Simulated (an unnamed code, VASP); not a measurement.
**One calculation of In2As2F, two programs**

File INCAR:

```
PREC = Accurate
ENCUT = 520
EDIFF = 1E-6
ISMEAR = 0
SIGMA = 0.1
LREAL = F
LASPH = T
NELM = 100
ALGO = Normal
ISIF = 2
LWAVE = F
LCHARG = T
LDIPOL = T
IDIPOL = 3
DIPOL = 0.5 0.5 0.331
GGA = PE
IVDW = 12
LELF = T
LVHAR = T
LVACPOTAV = T
NBANDS = 30
```

KPOINTS

```
Automatic mesh
0
Gamma
  6 6 1
```

The input POSCAR:

```
In2As2F
1.0
    4.3220706728      0.0000000000      0.0000000000
   -2.1610353364      3.7430229996      0.0000000000
    0.0000000000      0.0000000000     21.7386927254
As In F
2 2 1
Direct
    0.0000000000      0.0000000000      0.1840037048
    0.3333333333      0.6666666667      0.3557112061
    0.3333333333      0.6666666667      0.2245875152
    0.6666666667      0.3333333333      0.3881876814
    1.3333333333      0.5555555556      0.5031899969
```

Input for the unnamed code:

```yaml
crystal:
  lattice:
    - [4.3220706728, 0.0, 0.0]
    - [-2.1610353364, 3.7430229996, 0.0]
    - [0.0, 0.0, 21.7386927254]
  atoms:
    - { symbol: As, position: [0.0, 0.0, 0.1840037048] }
    - { symbol: In, position: [0.3333333333, 0.6666666667, 0.2245875152] }
    - { symbol: As, position: [0.3333333333, 0.6666666667, 0.3557112061] }
    - { symbol: In, position: [0.6666666667, 0.3333333333, 0.3881876814] }
    - { symbol: F, position: [1.3333333333, 0.5555555556, 0.5031899969] }
basis:
  ecutwfc: 420
kpoints:
  mp_grid: { grid: [6, 6, 1] }
hamiltonian:
  xc: pbe
  pseudopotentials: { kind: paw, paw: { folder: soft_1 } }
  dispersion: d3bj
scf:
  occupations: { method: gaussian, width: 0.1 }
output:
  forces: true
  eigenvalues: true
efield:
  axis: 3
  dipole_correction: true
  ramp_width: 0.04
```

Alike in both runs: task single point; functional PBE; dispersion D3(BJ); k mesh 6 × 6 × 1; occupations gaussian, width 0.1 eV; no spin polarisation.

|  | VASP | unnamed code |
| --- | --- | --- |
| version | VASP 6.6.1 | unnamed code |
| potentials or method | VASP PAW PBE potentials, release 64 (As, In_d, F) | scalar-relativistic, plane waves, PAW |
| plane-wave cutoff (eV) | 520 | 420 |
| valence electrons in the cell | 43 | 63 |

```csv
,VASP,unnamed code,unnamed code less VASP
gap on the k mesh at the Fermi level (eV),none,none,-
rms of the force components (eV/Å),0.511,0.511,+0.0001
"work function, face that differs most (eV)",9.99,9.99,+0.004
```

A gap of «none» marks a metal or a gap that the smearing closes. VASP's potentials hold 43 valence electrons a cell and the unnamed code's 63, so a difference there can come from the potentials and not from the codes.

How long it took:

|  | unnamed code | VASP |
| --- | --- | --- |
| wall time | 35 s | not given |
| run on | 1 thread | 1 core |
| processor | Arm Neoverse V2 | AMD EPYC 7571 |
| launch command | `dft run input.yaml --threads 1 --pin off --max-ram 3072MiB --backend cpu --events-out ev --progress --plain --runs-dir out` | `mpirun -np 1 vasp_std > vasp.out` |

Each time is that of a single run on a shared host, so it is rough. A time includes anything else that the run computed. The unnamed code was a development build.
